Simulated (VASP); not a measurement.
A run of VASP 6.6.1 is set up as follows.

File INCAR:

```
SYSTEM = Dy3Br
PREC     = Accurate       ! precision mode
ENCUT    = 500            ! plane-wave cutoff, eV
EDIFF    = 1E-7           ! SCF threshold, eV
ISMEAR   = 0              ! smearing method
SIGMA    = 0.1            ! smearing width, eV
LREAL    = .FALSE.        ! projectors in reciprocal space
LASPH    = .TRUE.         ! aspherical terms in the spheres
NELM     = 200            ! most SCF steps
ALGO     = Normal         ! electronic algorithm
ISIF     = 3              ! what is computed and relaxed
LWAVE    = .FALSE.        ! write WAVECAR
LCHARG   = .FALSE.        ! write CHGCAR
GGA      = PE             ! functional
IBRION   = 2              ! ionic algorithm
NSW      = 100            ! ionic steps
EDIFFG   = -0.01          ! ionic threshold
GGA_COMPAT= .FALSE.      
NELMIN   = 4            
LMAXMIX  = 6              ! l up to which the mixer works
```

The input KPOINTS:

```
regular mesh
0
G
  10 10 10
  0 0 0
```

Contents of POSCAR:

```
Dy3Br
1.0
    0.0000000000      3.9088694112      3.9088694112
    3.9088694112      0.0000000000      3.9088694112
    3.9088694112      3.9088694112      0.0000000000
Dy Br
3 1
Direct
    0.7500000000      0.7500000000      0.7500000000
    0.5000000000      0.5000000000      0.5000000000
    0.2500000000      0.2500000000      0.2500000000
    0.0000000000      0.0000000000      0.0000000000
```

Potentials or basis: VASP PAW PBE potentials, release 64 (Dy_3, Br), 4f in core.

The run is started by

```console
$ cat potpaw_PBE.64/Dy_3/POTCAR potpaw_PBE.64/Br/POTCAR > POTCAR
$ mpirun -np 1 vasp_std > vasp.out
```

Estimate the relaxed cell.

a = 5.536 Å, b = 5.536 Å, c = 5.536 Å, α = 60.00°, β = 60.00°, γ = 60.00°.

Estimate the band gap on the k mesh.

zero (bands 17 and 18 overlap by 0.56 eV).

Predict the relaxed volume.

30.00 Å³/atom.

Predict the space group after relaxing (to 0.1 Å).

Fm-3m (No. 225).

Final structure:
```
Dy Br
1.0
     0.00000    3.91481    3.91481
     3.91481    0.00000    3.91481
     3.91481    3.91481    0.00000
Dy Br
3 1
Direct
  0.75000 0.75000 0.75000
  0.50000 0.50000 0.50000
  0.25000 0.25000 0.25000
  0.00000 0.00000 0.00000
```

Caveat: spin-orbit coupling is left out, which moves the levels of the heavy elements; the 4f electrons are frozen in the core, so they carry no moment and show no levels; the run has no spin polarisation. Spin polarisation is off, so any magnetic state and its effect on volume and gap are missing.

Timing: the PBE cell relaxation behind this (4 atoms in its input) took 1.8 min of wall time on one MPI rank of Intel Xeon 6975P-C (Granite Rapids). The host was shared with other jobs.
